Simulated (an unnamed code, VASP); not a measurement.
**Two plane-wave programs on Rb2Ag3**

```
Rb Ag
1.0
     5.52240    0.00000    0.00000
    -2.76120    4.78253    0.00000
     0.00000    0.00000    9.82387
Rb Ag
2 3
Cartesian
  0.0000 0.0000 7.2776
  0.0000 0.0000 2.5463
  2.7612 0.0000 4.9119
  -1.3806 2.3913 4.9119
  1.3806 2.3913 4.9119
```

Alike in both runs: functional PBE; k mesh 12 × 12 × 4; occupations gaussian, width 0.1 eV; no spin polarisation.

The unnamed code relaxed the structure, and its values are those at the end. VASP's run is a single point on that final structure, the one shown.

|  | VASP | unnamed code |
| --- | --- | --- |
| version | VASP 6.6.1 | unnamed code |
| potentials or method | VASP PAW PBE potentials, release 64 (Rb_sv, Ag) | scalar-relativistic, plane waves, PAW |
| plane-wave cutoff (eV) | 520 | 420 |
| valence electrons in the cell | 51 | 75 |

|  | VASP | unnamed code | unnamed code less VASP |
| --- | --- | --- | --- |
| gap on the k mesh at the Fermi level (eV) | none | none | - |
| pressure (GPa) | 0.0 | 0.0 | +0.02 |

A gap of «none» marks a metal or a gap that the smearing closes. With one functional, cell and mesh, what is left measures potentials, basis and numerics. VASP's potentials hold 51 valence electrons a cell and the unnamed code's 75, so a difference there can come from the potentials and not from the codes.

Time and hardware:

|  | unnamed code | VASP |
| --- | --- | --- |
| wall time | 52 s | not given |
| run on | 1 thread | 1 core |
| processor | AMD EPYC 9R45 (Zen 5) | Intel Xeon 6975P-C (Granite Rapids) |
| launch command | `dft run input.yaml --threads 1 --pin off --max-ram 2560MiB --backend cpu --events-out ev --progress --plain --runs-dir out` | `mpirun -np 1 vasp_std > vasp.out` |

Each time is that of a single run on a shared host, so it is rough. The unnamed code's time covers its whole relaxation, of 6 steps. The unnamed code was a development build. These times show the scale of the cost.
